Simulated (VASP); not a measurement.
SiGe: single point with PBEsol

SiGe:

```
CELL_PARAMETERS angstrom
1.95223 -3.38135 -6.45078
1.95223 -3.38135 6.45078
-7.80890 0.00000 0.00000
ATOMIC_POSITIONS crystal
Si 0.89603 0.77064 0.16667
Si 0.39603 0.27064 0.16667
Si 0.89603 0.77064 0.66667
Si 0.39603 0.27064 0.66667
Si 0.97936 0.35397 0.33333
Si 0.47936 0.85397 0.33333
Si 0.97936 0.35397 0.83333
Si 0.47936 0.85397 0.83333
Ge 0.08314 0.58353 0.16667
Ge 0.58314 0.08353 0.16667
Ge 0.08314 0.58353 0.66667
Ge 0.58314 0.08353 0.66667
Ge 0.16647 0.16686 0.33333
Ge 0.66647 0.66686 0.33333
Ge 0.16647 0.16686 0.83333
Ge 0.66647 0.66686 0.83333
```

```json
{"Program": "VASP 6.6.1", "Task": "single point", "Functional": "PBEsol", "Potentials or basis": "VASP PAW PBE potentials, release 64 (Si, Ge_d)", "Cutoff": "520 eV", "k mesh": "2 × 2 × 2, shifted", "Occupations": "gaussian, width 0.1 eV", "Spin": "no spin polarisation", "Dipole correction": "no", "Further INCAR settings": "LREAL = Auto; ALGO = Normal; EDIFF = 1e-06; NBANDS = 86; ISYM = 0"}
```

```yaml
Pressure: -0.5 GPa
Largest_force: 0.047 eV/Å
Band_gap_on_the_k_mesh: 1.13 eV
```

Forces in eV/Å, atoms in the order of the input:
```
Si  -0.032 -0.020  0.012
Si  -0.032 -0.020  0.012
Si  -0.032 -0.020  0.012
Si  -0.032 -0.020  0.012
Si   0.032  0.020  0.012
Si   0.032  0.020  0.012
Si   0.032  0.020  0.012
Si   0.032  0.020  0.012
Ge  -0.039 -0.022 -0.012
Ge  -0.039 -0.022 -0.012
Ge  -0.039 -0.022 -0.012
Ge  -0.039 -0.022 -0.012
Ge   0.039  0.022 -0.012
Ge   0.039  0.022 -0.012
Ge   0.039  0.022 -0.012
Ge   0.039  0.022 -0.012
```

Stress tensor (GPa, compression positive):
```
-1.07 -0.96  0.00
-0.96  0.05  0.00
 0.00  0.00 -0.48
```

Levels at points of the mesh, in eV from the valence-band top:
```tsv
k point	band 68	band 69	band 70	band 71	band 72	band 73	band 74	band 75	band 76	band 77
(0.25, 0.25, 0.25)	-1.39	-1.25	-1.25	-1.14	-1.14	2.01	2.01	2.37	2.37	3.27
```

Wall time 2.5 min on 1 thread of Intel(R) Xeon(R) Platinum 8488C (Sapphire Rapids) (shared host), peak memory 0.44 GiB.

Caveat: the PAW data sets were made with another functional, which shifts forces and pressure a little. As with any semilocal functional, this PBEsol gap is likely too small.
